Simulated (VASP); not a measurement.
Input of a VASP 6.6.1 run:

File INCAR:

```
PREC     = Accurate       # precision mode
ENCUT    = 700            # plane-wave cutoff, eV
EDIFF    = 1E-6           # SCF threshold, eV
ISMEAR   = 0              # smearing method
SIGMA    = 0.15           # smearing width, eV
LREAL    = F              # projectors in reciprocal space
LASPH    = T              # aspherical terms in the spheres
NELM     = 120            # most SCF steps
ALGO     = Normal         # electronic algorithm
ISIF     = 2              # what is computed and relaxed
LWAVE    = F              # write WAVECAR
LCHARG   = F              # write CHGCAR
GGA      = PE             # functional
NBANDS   = 16             # bands
GGA_COMPAT= F
```

The input KPOINTS:

```
Automatic mesh
0
Gamma
  18 18 18
```

The input POSCAR:

```
TaN
1.0
    0.0000000000      2.1308283279      2.3626801149
    2.1308283279      0.0000000000      2.3626801149
    2.1308283279      2.1308283279      0.0000000000
Ta N
1 1
Direct
    0.4984171920      0.5015828080      0.5015828080
    0.0204473300     -0.0204473300     -0.0204473300
```

Potentials or basis: VASP PAW PBE potentials, release 64 (Ta_sv_GW, N).

Run with:

```sh
$ cat potpaw_PBE.64/Ta_sv_GW/POTCAR potpaw_PBE.64/N/POTCAR > POTCAR
$ mpirun -np 1 vasp_std > vasp.out
```

**Question.** What does it give for the band gap on the k mesh?

**Answer.** Zero (bands 9 and 10 overlap by 3.47 eV).

**Question.** What does it give for the largest force?

**Answer.** 1.280 eV/Å.

**Question.** Estimate the pressure.

**Answer.** 11.9 GPa.

Stress tensor (GPa, compression positive):
```
 27.88   0.00   0.00
  0.00  22.99   0.00
  0.00   0.00 -15.32
```

Caveat: the cell differs from its parent crystal (atoms displaced along a vibrational mode, the cell strained); the stress differs along the axes, from -15 to 28 GPa; spin-orbit coupling is left out, which moves the levels of the heavy elements; forces of over 1 eV/Å act on the atoms, so gaps and moduli don't describe the material at rest.

The PBE single point behind this (2 atoms in its input) needed 7.1 min of wall time on one MPI rank of Intel Xeon 6975P-C (Granite Rapids). The host was shared with other jobs.
